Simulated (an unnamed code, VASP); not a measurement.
**One calculation of WSe2, two programs**

The input POSCAR:

```
WSe2
1.0
    3.3143636060      0.0000000000      0.0000000000
   -1.6571818030      2.8703230802      0.0000000000
    0.0000000000      0.0000000000     16.6586759938
W Se
1 2
Direct
    0.0000000000      0.0000000000      0.0045021585
    0.3333333333      0.6666666667      0.0997031696
    0.3333333333      0.6666666667      0.9002968304
```

File INCAR.step1:

```
SYSTEM = WSe2
PREC = Accurate
ENCUT = 520
ISMEAR = 0
SIGMA = 0.05
LREAL = .False.
LASPH = .True.
NELM = 80
NBANDS = 20
GGA = PE
ALGO = Normal
EDIFF = 1E-4
LWAVE = .True.
LCHARG = .False.
```

The input INCAR.step2:

```
SYSTEM = WSe2
PREC = Accurate
ENCUT = 520
EDIFF = 1E-6
ISMEAR = 0
SIGMA = 0.05
LREAL = .False.
LASPH = .True.
NELM = 80
ALGO = Normal
ISIF = 2
LWAVE = .False.
LCHARG = .False.
METAGGA = R2SCAN
LMIXTAU = .True.
NBANDS = 20
ISTART = 1
```

KPOINTS

```
Automatic mesh
0
Gamma
  12 12 2
  0 0 0
```

Input for the unnamed code:

```yaml
crystal:
  lattice:
    - [3.314363606, 0.0, 0.0]
    - [-1.657181803, 2.8703230802, 0.0]
    - [0.0, 0.0, 16.6586759938]
  atoms:
    - { symbol: W, position: [0.0, 0.0, 0.0045021585] }
    - { symbol: Se, position: [0.3333333333, 0.6666666667, 0.0997031696] }
    - { symbol: Se, position: [0.3333333333, 0.6666666667, 0.9002968304] }
basis:
  ecutwfc: 500
kpoints:
  mp_grid: { grid: [12, 12, 2] }
hamiltonian:
  xc: r2scan
scf:
  occupations: { method: gaussian, width: 0.05 }
output:
  forces: true
  stress: true
  eigenvalues: true
```

Change from the starting cell: all W atoms moved +0.075 Å, as atom 1 along Cartesian [0 0 1].

Alike in both runs: task single point; functional r2SCAN; k mesh 12 × 12 × 2; occupations gaussian, width 0.05 eV; no spin polarisation.

|  | VASP | unnamed code |
| --- | --- | --- |
| version | VASP 6.6.1 | unnamed code |
| potentials or method | VASP PAW PBE potentials, release 64 (W_sv, Se) | scalar-relativistic, plane waves, PAW |
| plane-wave cutoff (eV) | 520 | 500 |
| valence electrons in the cell | 26 | 46 |

|  | VASP | unnamed code | unnamed code less VASP |
| --- | --- | --- | --- |
| gap on the k mesh at the Fermi level (eV) | 1.65 | 1.65 | +0.002 |
| least direct gap on the mesh (eV) | 1.65 | 1.65 | +0.002 |
| rms of the force components (eV/Å) | 0.914 | 0.909 | -0.0049 |

VASP's potentials were made for PBE, not for r2SCAN. Atom by atom the forces differ by 0.021 eV/Å (rms over components). VASP's potentials hold 26 valence electrons a cell and the unnamed code's 46, so a difference there can come from the potentials and not from the codes.

Spin-orbit coupling is off throughout.

Cost of the runs:

- unnamed code: 64 s of wall time on 1 thread of an Intel Xeon at 2.5 GHz (Skylake/Cascade Lake), started by `dft run input.yaml --threads 1 --pin off --max-ram 2560MiB --backend cpu --events-out ev --progress --plain --runs-dir out`.

Each time is that of a single run on a host shared with other jobs, which can slow it. A time includes anything else that the run computed. The unnamed code was a development build.
